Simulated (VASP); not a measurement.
## MgS: relaxation of cell and atoms with PBE0

The system is MgS.

```xyz
2
Lattice="0.0000 2.8331 2.8331 2.8331 0.0000 2.8331 2.8331 2.8331 0.0000" Properties=species:S:1:pos:R:3 pbc="T T T"
S     1.4166    1.4166    1.4166
Mg    0.0000    0.0000    0.0000
```

- Program: VASP 6.6.1
- Task: relaxation of cell and atoms
- Functional: PBE0
- Potentials or basis: VASP PAW PBE potentials, release 64 (S, Mg)
- Cutoff: 600 eV
- k mesh: 4 × 4 × 4
- Occupations: fermi-dirac, width 0.05 eV
- Spin: no spin polarisation
- Dipole correction: no
- Grid for exact exchange (PRECFOCK): Normal
- Further INCAR settings: ALGO = Normal; EDIFF = 1e-06; IBRION = 2; EDIFFG = -0.01; NSW = 60; ISIF = 3
- Share of exact exchange: 0.25

| Item | Value |
| --- | --- |
| Relaxed volume | 22.63 Å³/atom |
| Relaxed cell | a = 4.000 Å, b = 4.000 Å, c = 4.000 Å, α = 60.00°, β = 60.00°, γ = 60.00° |
| Space group after relaxing (to 0.1 Å) | F-43m (No. 216) |
| Energy gained by relaxing | 0.1 meV/atom |
| Ionic steps | 3 |
| Pressure after relaxing | 0.0 GPa |
| Band gap on the k mesh | 5.26 eV |

The path:
| step | energy change (eV) | largest force (eV/Å) | pressure (GPa) | volume (Å³) |
| --- | --- | --- | --- | --- |
| 1 | 0.0000 | 0.0000 | -0.31 | 45.48 |
| 2 | -0.0002 | 0.0000 | 0.09 | 45.19 |
| 3 | -0.0002 | 0.0000 | 0.00 | 45.25 |

Final structure:
```
CELL_PARAMETERS angstrom
0.00000 2.82835 2.82835
2.82835 0.00000 2.82835
2.82835 2.82835 0.00000
ATOMIC_POSITIONS crystal
S 0.25000 0.25000 0.25000
Mg 0.00000 0.00000 0.00000
```

Levels at points of the mesh, in eV from the valence-band top:
| k point | band 2 | band 3 | band 4 | band 5 | band 6 | band 7 |
| --- | --- | --- | --- | --- | --- | --- |
| (0.00, 0.00, 0.00) | 0.00 | 0.00 | 0.00 | 5.26 | 9.97 | 9.97 |
| (0.50, 0.00, 0.00) | -3.44 | -0.36 | -0.36 | 6.99 | 9.60 | 9.60 |
| (0.50, 0.50, 0.00) | -3.09 | -1.14 | -1.14 | 5.59 | 7.51 | 13.44 |

Wall time 3.2 min on 1 thread of Intel(R) Xeon(R) Platinum 8559C (Emerald Rapids), on a shared host, peak memory 0.2 GiB.

Caveat: the k points lie up to 0.48 Å⁻¹ apart in the final cell; the PAW data sets were made with another functional, which shifts forces and pressure a little. A k mesh can miss the band edges.
